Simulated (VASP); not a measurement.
Set up this calculation in VASP 6.6.1, as the native input.

```yaml
Task: relaxation of cell and atoms
Functional: PBE
Potentials_or_basis: VASP PAW PBE potentials, release 64 (In_d, Ga_d, Se)
Cutoff: 500 eV
k_mesh: 4 × 4 × 3
Occupations: gaussian, width 0.15 eV
Spin: no spin polarisation
Dipole_correction: no
Further_INCAR_settings: ALGO = Normal; EDIFF = 1e-07; IBRION = 2; EDIFFG = -0.08; NSW = 36; ISIF = 3
```

The structure of InGaSe lies in POSCAR:

```
InGaSe
1.0
    4.4531134300      0.0000000000      0.0000000000
   -2.2265567200      3.8565093600      0.0000000000
    0.0000000000      0.0000000000      4.5198609100
In Ga Se
1 1 1
Direct
    0.0000000000      0.0000000000      0.0000000000
    0.6666666700      0.3333333300      0.5000000000
    0.3333333300      0.6666666700      0.5000000000
```

The cell was generated, and may not be a known phase.

One way to write it, as run:

INCAR

```
SYSTEM = InGaSe
PREC     = Accurate       ! precision mode
ENCUT    = 500            ! plane-wave cutoff, eV
EDIFF    = 1E-7           ! SCF threshold, eV
ISMEAR   = 0              ! smearing method
SIGMA    = 0.15           ! smearing width, eV
LREAL    = .FALSE.        ! projectors in reciprocal space
LASPH    = .TRUE.         ! aspherical terms in the spheres
NELM     = 120            ! most SCF steps
ALGO     = Normal         ! electronic algorithm
ISIF     = 3              ! what is computed and relaxed
LWAVE    = .FALSE.        ! write WAVECAR
LCHARG   = .FALSE.        ! write CHGCAR
GGA      = PE             ! functional
IBRION   = 2              ! ionic algorithm
NSW      = 36             ! ionic steps
EDIFFG   = -0.08          ! ionic threshold
GGA_COMPAT= .FALSE.      
NELMIN   = 4
```

KPOINTS

```
regular mesh
0
G
  4 4 3
  0 0 0
```

Potentials or basis: VASP PAW PBE potentials, release 64 (In_d, Ga_d, Se).

Launch:

```bash
$ cat potpaw_PBE.64/In_d/POTCAR potpaw_PBE.64/Ga_d/POTCAR potpaw_PBE.64/Se/POTCAR > POTCAR
$ mpirun -np 1 vasp_std > vasp.out
```

It gave:

```json
{
  "Relaxed volume": "26.34 Å³/atom",
  "Relaxed cell": "a = 4.654 Å, b = 4.654 Å, c = 4.213 Å, α = 90.00°, β = 90.00°, γ = 120.00°",
  "Space group after relaxing (to 0.1 Å)": "P-6m2 (No. 187)",
  "Energy gained by relaxing": "24.8 meV/atom",
  "Ionic steps": "7",
  "Pressure after relaxing": "0.0 GPa",
  "Band gap on the k mesh": "zero (bands 16 and 17 overlap by 0.25 eV)"
}
```

Caveat: the k points lie up to 0.50 Å⁻¹ apart in the final cell; spin-orbit coupling is left out, which moves the levels of the heavy elements.

Run time: 81 s on 1 thread of Intel Xeon 8481C, with other jobs on the host, peak memory 0.2 GiB.
